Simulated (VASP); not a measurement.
Runs of VASP 6.6.1 on ZrB. The structure is that of space group Fm-3m (No. 225), or close to it. The cells are those of the table. 

```tsv
task	level	potentials or basis	spin	U	cell	k mesh	cutoff (eV)	smearing	grid for exact exchange (PRECFOCK)	share of exact exchange	screening parameter	gap on the mesh (eV)	pressure (GPa)
single point	LDA+U	VASP PAW LDA potentials, release 64 (Zr_sv, B)	non-collinear, zero start, SOC	Zr d U = 6.2 eV	a = 3.288 Å, angles 60.0°, 2 atoms	10 × 10 × 10	520	fermi-dirac 0.1 eV	-	-	-	-	46.1
single point	PBE-based screened hybrid with 15 % exact exchange	VASP PAW PBE potentials, release 64 (Zr_sv, B)	off	-	a = 3.288 Å, angles 60.0°, 2 atoms	6 × 6 × 6	520	fermi-dirac 0.05 eV	Normal	0.15	0.20787 1/Å	none	34.4
relaxation of cell and atoms	BLYP	VASP PAW PBE potentials, release 64 (Zr_sv, B)	off	-	relaxed from a = 3.288 Å, angles 60.0°, 2 atoms	10 × 10 × 10	600	fermi-dirac 0.05 eV	-	-	-	none	0.0
single point	LDA+U	VASP PAW LDA potentials, release 64 (Zr_sv, B_h)	off	Zr d U = 1.0 eV	a = 3.423 Å, angles 60.0°, 2 atoms	10 × 10 × 10	1230	fermi-dirac 0.05 eV	-	-	-	none	(a)
single point	HSE06	VASP PAW PBE potentials, release 64 (Zr_sv, B)	off	-	a = 3.288 Å, angles 60.0°, 2 atoms	8 × 8 × 8	420	fermi-dirac 0.05 eV	Normal	0.25	0.2079 1/Å	none	34.2
```

Problem. Fill in the values left out.

Solution. (a) 1.4.

Caveats: some runs use coarse meshes; an odd number of electrons without spin polarisation forces a metal (at least some runs); a magnetic or distorted state may lie lower (at least some runs); the PAW data sets were made with another functional, which shifts forces and pressure a little (at least some runs); the cell stands under pressure (at least some runs); the U is typed as a test and isn't derived for this compound (at least some runs); U without spin polarisation on a metal has little footing (at least some runs).

A k mesh can miss the band edges, and rows without SOC leave out spin-orbit coupling on Zr.

A gap of «none» marks levels without a gap at the run's occupations.

Cost: 5 timed runs behind this (inputs of 2 atoms) took 21 s to 69 min of wall time each (median 8 min), on one MPI rank of various AMD EPYC and Intel Xeon processors. Among them: LDA+U single point with spin-orbit coupling, 21 s; LDA+U single point, 58 s; BLYP cell relaxation, 8 min; HSE06 single point, 69 min. Launch command of the longest: `mpirun -np 1 vasp_std > vasp.out`. Each time covers all that its run computed. The hosts were shared, so the times are rough.
